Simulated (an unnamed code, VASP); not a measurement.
Zr3SiO8 in VASP and in the unnamed code

Contents of INCAR:

```
SYSTEM = Zr3SiO8
PREC = Accurate
ENCUT = 600
EDIFF = 1E-7
ISMEAR = 0
SIGMA = 0.02
LREAL = .FALSE.
LASPH = .TRUE.
NELM = 60
ALGO = Normal
ISIF = 3
LWAVE = .FALSE.
LCHARG = .FALSE.
GGA = PE
IBRION = 2
NSW = 100
EDIFFG = -0.01
```

The input KPOINTS:

```
regular mesh
0
G
  6 6 6
  0 0 0
```

File POSCAR:

```
Zr3SiO8
1.0
    5.0589370722      0.0000000000      0.0000000000
    0.0000000000      5.0589370722      0.0000000000
    0.0000000000      0.0000000000      5.0589370722
Zr Si O
3 1 8
Direct
    0.5000000000      0.0000000000      0.0000000000
    0.0000000000      0.5000000000      0.0000000000
    0.0000000000      0.0000000000      0.5000000000
    0.5000000000      0.5000000000      0.5000000000
    0.8048808206      0.1951191794      0.1951191794
    0.1951191794      0.8048808206      0.1951191794
    0.6924704866      0.3075295134      0.6924704866
    0.3075295134      0.6924704866      0.6924704866
    0.6924704866      0.6924704866      0.3075295134
    0.3075295134      0.3075295134      0.3075295134
    0.8048808206      0.8048808206      0.8048808206
    0.1951191794      0.1951191794      0.8048808206
```

Input for the unnamed code:

```yaml
crystal:
  lattice:
    - [5.0589370722, 0.0, 0.0]
    - [0.0, 5.0589370722, 0.0]
    - [0.0, 0.0, 5.0589370722]
  atoms:
    - { symbol: Zr, position: [0.5, 0.0, 0.0] }
    - { symbol: Zr, position: [0.0, 0.5, 0.0] }
    - { symbol: Zr, position: [0.0, 0.0, 0.5] }
    - { symbol: Si, position: [0.5, 0.5, 0.5] }
    - { symbol: O, position: [0.8048808206, 0.1951191794, 0.1951191794] }
    - { symbol: O, position: [0.1951191794, 0.8048808206, 0.1951191794] }
    - { symbol: O, position: [0.6924704866, 0.3075295134, 0.6924704866] }
    - { symbol: O, position: [0.3075295134, 0.6924704866, 0.6924704866] }
    - { symbol: O, position: [0.6924704866, 0.6924704866, 0.3075295134] }
    - { symbol: O, position: [0.3075295134, 0.3075295134, 0.3075295134] }
    - { symbol: O, position: [0.8048808206, 0.8048808206, 0.8048808206] }
    - { symbol: O, position: [0.1951191794, 0.1951191794, 0.8048808206] }
basis:
  ecutwfc: 420
kpoints:
  mp_grid: { grid: [6, 6, 6] }
hamiltonian:
  xc: pbe
scf:
  occupations: { method: gaussian, width: 0.02 }
output:
  forces: true
  stress: true
  eigenvalues: true
  write_density: true
  write_potential: true
  elf: true
  volumetric_format: npy
relax:
  adjacent_minimum: "off"
  f_tol: 0.01
  max_steps: 80
  cell: { stress_tol: 0.05 }
```

Alike in both runs: task relaxation of cell and atoms; functional PBE; k mesh 6 × 6 × 6; occupations gaussian, width 0.02 eV; no spin polarisation.

```csv
,VASP,unnamed code
version,VASP 6.6.1,unnamed code
potentials or method,"VASP PAW PBE potentials, release 64 (Zr_sv, Si, O)","scalar-relativistic, plane waves, PAW"
plane-wave cutoff (eV),600,420
valence electrons in the cell,88,88
```

|  | VASP | unnamed code | unnamed code less VASP |
| --- | --- | --- | --- |
| gap on the k mesh at the Fermi level, each at its own relaxed structure (eV) | 3.85 | 3.85 | +0.001 |
| relaxed volume (Å³/atom) | 10.79 | 10.79 | +0.003 |
| relaxed length of the cell vector where the two differ most in proportion (Å) | 5.058 | 5.059 | +0.0005 |

Time and hardware:

- unnamed code: 22 s of wall time on 1 thread of an Intel Xeon Platinum 8488C (Sapphire Rapids), started by `dft run input.yaml --threads 1 --pin off --max-ram 2560MiB --backend cpu --events-out ev --progress --plain --runs-dir out`.

Each time is that of a single run on a host shared with other jobs, which can slow it. The unnamed code's time covers its whole relaxation, of 2 steps. The unnamed code was a development build.
